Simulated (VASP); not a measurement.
# Si2As3 (P6/mmm) in VASP: relaxation of cell and atoms with PBE

Aim: the relaxation of cell and atoms of Si2As3 with PBE.

Program: VASP 6.6.1. These are calculated values, not measurements. Logs are shortened: lines on timing, memory, paths and dates and some standing lists are left out, and cuts for length are marked.

## Step 1: The cell of the first run

It takes space group P6/mmm (No. 191, hexagonal). Conventional cell: a = 5.531 Å, b = 5.531 Å, c = 4.757 Å, α = 90.00°, β = 90.00°, γ = 120.00°. Within 3.8 Å of Si (site symmetry -6m2) lie 6 As at 2.86 Å and 3 Si at 3.19 Å. Within 3.6 Å of As (site symmetry mmm) lie 4 As at 2.77 Å and 4 Si at 2.86 Å.

The cell was generated, and may not be a known phase.

## Step 2: Relaxation of cell and atoms, PBE

The input, INCAR:

```
  ALGO = Normal
  EDIFF = 1E-7
  EDIFFG = -0.08
  ENCUT = 500
  GGA = PE
  GGA_COMPAT = False
  IBRION = 2
  ISIF = 3
  ISMEAR = 0
  LASPH = True
  LCHARG = False
  LREAL = False
  LWAVE = False
  NELM = 120
  NELMIN = 4
  NSW = 36
  PREC = Accurate
  SIGMA = 0.2
```

The input, KPOINTS:

```
k-points
0
Gamma
  4 4 4
```

The input, POSCAR:

```
Si2As3
1.0
    5.5309056900      0.0000000000      0.0000000000
   -2.7654528500      4.7899048400      0.0000000000
    0.0000000000      0.0000000000      4.7572751200
Si As
2 3
Direct
    0.3333333300      0.6666666700      0.0000000000
    0.6666666700      0.3333333300      0.0000000000
    0.5000000000      0.0000000000      0.5000000000
    0.0000000000      0.5000000000      0.5000000000
    0.5000000000      0.5000000000      0.5000000000
```

Potentials or basis: VASP PAW PBE potentials, release 64 (Si, As).

Started as:

```sh
$ cat potpaw_PBE.64/Si/POTCAR potpaw_PBE.64/As/POTCAR > POTCAR
$ mpirun -np 1 vasp_std > vasp.out
```

OUTCAR:

```text
EDIFF = 1E-7
   EDIFFG = -0.08
   ENCUT = 500
   GGA = PE
   IBRION = 2
   ISIF = 3
   ISMEAR = 0
   LASPH = True
   LREAL = False
   NELM = 120
   NELMIN = 4
   NSW = 36
   PREC = Accurate

 ion  position               nearest neighbor table
   1  0.333  0.667  0.000-   4 2.86   4 2.86   3 2.86   3 2.86   5 2.86   5 2.86
   2  0.667  0.333  0.000-   4 2.86   4 2.86   3 2.86   3 2.86   5 2.86   5 2.86
   3  0.500  0.000  0.500-   4 2.77   4 2.77   5 2.77   5 2.77   1 2.86   2 2.86   1 2.86   2 2.86

   4  0.000  0.500  0.500-   5 2.77   5 2.77   3 2.77   3 2.77   1 2.86   2 2.86   1 2.86   2 2.86

   5  0.500  0.500  0.500-   4 2.77   4 2.77   3 2.77   3 2.77   1 2.86   2 2.86   1 2.86   2 2.86

  LATTYP: Found a hexagonal cell.
 ALAT       =     5.5309056900
 C/A-ratio  =     0.8601258793

  Lattice vectors:

 A1 = (   5.5309056900,   0.0000000000,   0.0000000000)
 A2 = (  -2.7654528500,   4.7899048400,   0.0000000000)
 A3 = (   0.0000000000,   0.0000000000,   4.7572751200)

Analysis of symmetry for initial positions (statically):
=====================================================================
 Subroutine PRICEL returns:
 Original cell was already a primitive cell.

 Routine SETGRP: Setting up the symmetry group for a
 hexagonal supercell.

 Subroutine GETGRP returns: Found 24 space group operations
 (whereof 24 operations were pure point group operations)
 out of a pool of 24 trial point group operations.

The static configuration has the point symmetry D_6h.

Analysis of symmetry for dynamics (positions and initial velocities):
=====================================================================
 Subroutine PRICEL returns:
 Original cell was already a primitive cell.

 Routine SETGRP: Setting up the symmetry group for a
 hexagonal supercell.

 Subroutine GETGRP returns: Found 24 space group operations
 (whereof 24 operations were pure point group operations)
 out of a pool of 24 trial point group operations.

The dynamic configuration has the point symmetry D_6h.

 Subroutine INISYM returns: Found 24 space group operations
 (whereof 24 operations are pure point group operations),
 and found     1 'primitive' translations

----------------------------------------------------------------------------------------

                                     Primitive cell

  volume of cell :     126.0322

  direct lattice vectors                    reciprocal lattice vectors
     5.530905690  0.000000000  0.000000000     0.180802215  0.104386208  0.000000000
    -2.765452850  4.789904840  0.000000000     0.000000000  0.208772415  0.000000000
     0.000000000  0.000000000  4.757275120     0.000000000  0.000000000  0.210204366

  length of vectors
     5.530905690  5.530905698  4.757275120     0.208772415  0.208772415  0.210204366

  position of ions in fractional coordinates (direct lattice)
     0.333333330  0.666666670  0.000000000
     0.666666670  0.333333330  0.000000000
     0.500000000  0.000000000  0.500000000
     1.000000000  0.500000000  0.500000000
     0.500000000  0.500000000  0.500000000

  ion indices of the primitive-cell ions
   primitive index   ion index
                 1           1
                 2           2
                 3           3
                 4           4
                 5           5

----------------------------------------------------------------------------------------

 KPOINTS: k-points

Automatic generation of k-mesh.
 Grid dimensions read from file:
 generate k-points for:    4    4    4

 Generating k-lattice:

  Cartesian coordinates                     Fractional coordinates (reciprocal lattice)
     0.045200554  0.026096552  0.000000000     0.250000000 -0.000000000  0.000000000
     0.000000000  0.052193104  0.000000000     0.000000000  0.250000000  0.000000000
     0.000000000  0.000000000  0.052551091     0.000000000  0.000000000  0.250000000

  Length of vectors
     0.052193104  0.052193104  0.052551091

  Shift w.r.t. Gamma in fractional coordinates (k-lattice)
     0.000000000  0.000000000  0.000000000

 Subroutine IBZKPT returns following result:
 ===========================================

 Found     12 irreducible k-points:

 Following reciprocal coordinates:
            Coordinates               Weight
  0.000000  0.000000  0.000000      1.000000
  0.250000  0.000000  0.000000      6.000000
  0.500000  0.000000  0.000000      3.000000
  0.250000  0.250000  0.000000      6.000000
  0.000000  0.000000  0.250000      2.000000
  0.250000  0.000000  0.250000     12.000000
  0.500000  0.000000  0.250000      6.000000
  0.250000  0.250000  0.250000     12.000000
  0.000000  0.000000  0.500000      1.000000
  0.250000  0.000000  0.500000      6.000000
  0.500000  0.000000  0.500000      3.000000
  0.250000  0.250000  0.500000      6.000000
   k-points           NKPTS =     12   k-points in BZ     NKDIM =     12   number of bands    NBANDS=     15
   number of dos      NEDOS =    301   number of ions     NIONS =      5
   total plane-waves  NPLWV =  57600
   dimension x,y,z NGX =    40 NGY =   40 NGZ =   36
   dimension x,y,z NGXF=    80 NGYF=   80 NGZF=   72
   ions per type =               2   3
   NGX,Y,Z   is equivalent  to a cutoff of  12.02, 12.02, 12.58 a.u.
   NGXF,Y,Z  is equivalent  to a cutoff of  24.05, 24.05, 25.16 a.u.
 SYSTEM =  unknown system
   PREC   = accura    normal or accurate (medium, high low for compatibility)
   ISTART =      0    job   : 0-new  1-cont  2-samecut
   ICHARG =      2    charge: 1-file 2-atom 10-const
   ISPIN  =      1    spin polarized calculation?
   LNONCOLLINEAR =      F non collinear calculations
   LSORBIT =      F    spin-orbit coupling
   LASPH  =      T    aspherical Exc in radial PAW
   ENCUT  =  500.0 eV  36.75 Ry    6.06 a.u.  10.08 10.08  8.67*2*pi/ulx,y,z
   NELM   =    120;   NELMIN=  4; NELMDL= -5     # of ELM steps
   EDIFF  = 0.1E-06   stopping-criterion for ELM
   LREAL  =      F    real-space projection
   EDIFFG = -.8E-01   stopping-criterion for IOM
   NSW    =     36    number of steps for IOM
   IBRION =      2    ionic relax: 0-MD 1-quasi-New 2-CG
   NFREE  =      1    steps in history (QN), initial steepest desc. (CG)
   ISIF   =      3    stress and relaxation
   ISYM   =      2    0-nonsym 1-usesym 2-fastsym
   POTIM  = 0.5000    time-step for ionic-motion
   TEBEG  =    0.0;   TEEND  =   0.0 temperature during run
   PSTRESS=    0.0 pullay stress
   NELECT =      23.0000    total number of electrons
   NUPDOWN=      -1.0000    fix difference up-down
   EMIN   =  10.00;   EMAX   =-10.00  energy-range for DOS
   EFERMI =   0.00;   METHOD = LEGACY
   ISMEAR =     0;   SIGMA  =   0.20  broadening in eV -4-tet -1-fermi 0-gaus
   EFERMI_NEDOS =   21; number of points for ismear=-14 and -15
   IALGO  =     38    algorithm
   IMIX   =      4    mixing-type and parameters
     AMIX     =   0.40;   BMIX     =  1.00
     AMIX_MAG =   1.60;   BMIX_MAG =  1.00
  volume/ion in A,a.u.               =      25.21       170.10
  Fermi-wavevector in a.u.,A,eV,Ry     =   0.928589  1.754779 11.732004  0.862278
  Thomas-Fermi vector in A             =   2.054782
   LORBIT       =      0    0 simple, 1 ext, 2 COOP (PROOUT), +10 PAW based schemes
   GGA     = PE    functional components
   LHFCALC =     F    Hartree Fock is set to
   AEXX    =    0.0000 exact exchange contribution
   IVDW    =     0    specifies the selected vdW correction
   LEPSILON=     F    determine dielectric tensor
   LRPA    =     F    only Hartree local field effects (RPA)
 conjugate gradient relaxation of ions
 non-spin polarized calculation
 Gauss-broadening in eV      SIGMA  =   0.20
  energy-cutoff  :      500.00
  volume of cell :      126.03
 maximum number of plane-waves:      3212
   NGX = 21   NGY = 21   NGZ = 17

--------------------------------------- Ionic step        1  -------------------------------------------

 number of electron      23.0000004 magnetization

 Free energy of the ion-electron system (eV)
  ---------------------------------------------------
  ext. energy  EPLUGINS =         0.00000000
  ---------------------------------------------------
  free energy    TOTEN  =       -21.58459560 eV

  energy without entropy =      -21.51262895  energy(sigma->0) =      -21.54861227

------------------------ aborting loop because EDIFF is reached ----------------------------------------

  FORCE on cell =-STRESS in cart. coord.  units (eV):
  Direction    XX          YY          ZZ          XY          YZ          ZX
  --------------------------------------------------------------------------------------
  -------------------------------------------------------------------------------------
  Total        0.3998547      0.3998547     -5.9360769     -0.0000000      0.0000000     -0.0000000
  in kB        5.0831323      5.0831323    -75.4620664     -0.0000000      0.0000000     -0.0000000
  external PRESSURE =     -21.7652673 kB  Pullay stress =       0.0000000 kB
[... 98 lines left out ...]
  FREE ENERGIE OF THE ION-ELECTRON SYSTEM (eV)
  ---------------------------------------------------
  free  energy   TOTEN  =       -21.8463930520 eV

  energy  without entropy=      -21.7887359689  energy(sigma->0) =      -21.81756451

[... ionic steps 4 to 8 ...]

--------------------------------------- Ionic step        9  -------------------------------------------

 number of electron      23.0000001 magnetization

------------------------ aborting loop because EDIFF is reached ----------------------------------------

  FORCE on cell =-STRESS in cart. coord.  units (eV):
  Direction    XX          YY          ZZ          XY          YZ          ZX
  --------------------------------------------------------------------------------------
  -------------------------------------------------------------------------------------
  Total       -0.9858089     -0.9858089     -0.5698609      0.0000000      0.0000000     -0.0000000
  in kB      -12.2530474    -12.2530475     -7.0830492      0.0000000      0.0000000     -0.0000000
  external PRESSURE =     -10.5297147 kB  Pullay stress =       0.0000000 kB
[... 63 lines left out ...]
  energy  without entropy=      -22.1658962747  energy(sigma->0) =      -22.18699959

--------------------------------------- Ionic step       11  -------------------------------------------

 number of electron      22.9999994 magnetization

 Free energy of the ion-electron system (eV)
  ---------------------------------------------------
  ext. energy  EPLUGINS =         0.00000000
  ---------------------------------------------------
  free energy    TOTEN  =       -22.21987624 eV

  energy without entropy =      -22.18560129  energy(sigma->0) =      -22.20273876

 E-fermi :   3.9985     XC(G=0):  -8.6715

 val. band max:        3.9969413060   @ k =   0.2500   0.0000   0.0000
 cond. band min:       4.0835345022   @ k =   0.0000   0.0000   0.5000
 fundamental gap:      0.0865931962
 Fermi energy:         3.9984528834

 k-point     1 :       0.0000    0.0000    0.0000
  band No.  band energies     occupation
      1     -10.0869      2.00000
      2      -6.4939      2.00000
      3      -6.4939      2.00000
      4      -5.3271      2.00000
      5      -0.4210      2.00000
      6      -0.2501      2.00000
      7      -0.2501      2.00000
      8       0.2507      2.00000
      9       3.4294      1.99994
     10       3.4294      1.99994
     11       3.8344      1.75393
     12       4.2964      0.03511
     13       5.3824      0.00000
     14       5.3824      0.00000
     15       5.5825      0.00000
[... 228 lines left out ...]
  FREE ENERGIE OF THE ION-ELECTRON SYSTEM (eV)
  ---------------------------------------------------
  free  energy   TOTEN  =       -22.2198762397 eV

  energy  without entropy=      -22.1856012876  energy(sigma->0) =      -22.20273876

 reached required accuracy - stopping structural energy minimisation
```

It took 4.9 min on 1 thread of Intel Xeon (Emerald Rapids), shared host; peak memory 0.24 GiB.

What came out:

```
Free energy                           : -22.2199 eV
Relaxed volume                        : 24.99 Å³/atom
Relaxed cell                          : a = 6.066 Å, b = 6.066 Å, c = 3.921 Å, α = 90.00°, β = 90.00°, γ = 120.00°
Space group after relaxing (to 0.1 Å) : P6/mmm (No. 191)
Energy gained by relaxing             : 127.1 meV/atom
Ionic steps                           : 11
Pressure after relaxing               : 0.3 GPa
Band gap on the k mesh                : zero (an odd number of electrons rules out a gap without spin polarisation)
```

Step by step:
```
step  energy change (eV)  largest force (eV/Å)  pressure (GPa)  volume (Å³)
   1              0.0000                0.0000           -2.18       126.03
   2             -0.2334                0.0000            0.87       119.73
   3             -0.2618                0.0000            2.71       116.82
   4             -0.4169                0.0000            1.03       121.29
   5             -0.5639                0.0000           -2.71       133.84
   6             -0.5854                0.0000           -1.52       128.93
   7             -0.5901                0.0000           -1.80       130.03
   8             -0.6037                0.0000           -0.14       127.88
   9             -0.6235                0.0000           -1.05       128.90
  10             -0.6235                0.0000           -1.17       129.02
  11             -0.6353                0.0000            0.27       124.95
```

Final structure:
```
Si As
1.0
     6.06599    0.00000    0.00000
    -3.03299    5.25330    0.00000
     0.00000    0.00000    3.92115
Si As
2 3
Direct
  0.33333 0.66667 0.00000
  0.66667 0.33333 0.00000
  0.50000 0.00000 0.50000
  0.00000 0.50000 0.50000
  0.50000 0.50000 0.50000
```

Levels at points of the mesh, in eV from the Fermi level:
| k point | band 7 | band 8 | band 9 | band 10 | band 11 | band 12 | band 13 | band 14 | band 15 |
| --- | --- | --- | --- | --- | --- | --- | --- | --- | --- |
| (0.00, 0.00, 0.00) | -4.25 | -3.75 | -0.57 | -0.57 | -0.16 | 0.30 | 1.38 | 1.38 | 1.58 |
| (0.50, 0.00, 0.00) | -2.88 | -2.78 | -2.44 | -1.95 | -1.61 | -0.92 | -0.62 | 1.43 | 1.96 |
| (0.00, 0.00, 0.50) | -4.77 | -4.77 | -3.13 | -3.13 | 0.09 | 0.09 | 2.63 | 2.78 | 2.78 |
| (0.50, 0.00, 0.50) | -4.90 | -2.70 | -2.58 | -1.47 | -1.11 | -0.76 | -0.51 | 1.16 | 2.81 |

Caveat: a cell axis changed by over 15 % at a fixed basis, so the end point is rough; an odd number of electrons without spin polarisation forces a metal; a magnetic or distorted state may lie lower.

The gap in the log of VASP goes by the Fermi energy; the results here count the filled bands.